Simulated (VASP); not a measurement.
Write the native input for VASP 6.6.1 that does the following.

- Task: relaxation of cell and atoms
- Functional: PBE
- Potentials or basis: VASP PAW PBE potentials, release 64 (Zr_sv, C)
- Cutoff: 600 eV
- k mesh: 6 × 6 × 4
- Occupations: gaussian, width 0.1 eV
- Spin: no spin polarisation
- Dipole correction: no
- Further INCAR settings: ALGO = Normal; EDIFF = 1e-07; IBRION = 2; EDIFFG = -0.04; NSW = 90; ISIF = 3

The structure of ZrC4 lies in POSCAR:

```
ZrC4
1.0
    4.2324989500      0.0000000000      0.0000000000
   -2.1162494700      3.6654516100      0.0000000000
    0.0000000000      0.0000000000      5.0694738500
Zr C
1 4
Direct
    0.0000000000      0.0000000000      0.5000000000
    0.5000000000      0.0000000000      0.0000000000
    0.0000000000      0.5000000000      0.0000000000
    0.5000000000      0.5000000000      0.0000000000
    0.0000000000      0.0000000000      0.0000000000
```

The cell was generated, and may not be a known phase.

One way to write it, as run:

INCAR

```
SYSTEM = ZrC4
PREC = Accurate
ENCUT = 600
EDIFF = 1E-7
ISMEAR = 0
SIGMA = 0.1
LREAL = .FALSE.
LASPH = .TRUE.
NELM = 120
ALGO = Normal
ISIF = 3
LWAVE = .FALSE.
LCHARG = .FALSE.
GGA = PE
IBRION = 2
NSW = 90
EDIFFG = -0.04
GGA_COMPAT = .FALSE.
NELMIN = 4
```

KPOINTS

```
Automatic mesh
0
G
  6 6 4
  0 0 0
```

Potentials or basis: VASP PAW PBE potentials, release 64 (Zr_sv, C).

The run is started by

```bash
$ cat potpaw_PBE.64/Zr_sv/POTCAR potpaw_PBE.64/C/POTCAR > POTCAR
$ mpirun -np 1 vasp_std > vasp.out
```

Results of the run:

- Relaxed volume: 10.41 Å³/atom
- Relaxed cell: a = 3.763 Å, b = 3.763 Å, c = 4.244 Å, α = 90.00°, β = 90.00°, γ = 120.00°
- Space group after relaxing (to 0.1 Å): P6/mmm (No. 191)
- Energy gained by relaxing: 582.9 meV/atom
- Ionic steps: 6
- Pressure after relaxing: 0.2 GPa
- Band gap on the k mesh: zero (bands 14 and 15 overlap by 2.18 eV)

Caveat: the volume moved by over 15 % at a fixed basis, so the end points are rough.

It took 2.3 min on 1 thread of Intel Xeon 8481C, with other jobs on the host, peak memory 0.25 GiB.
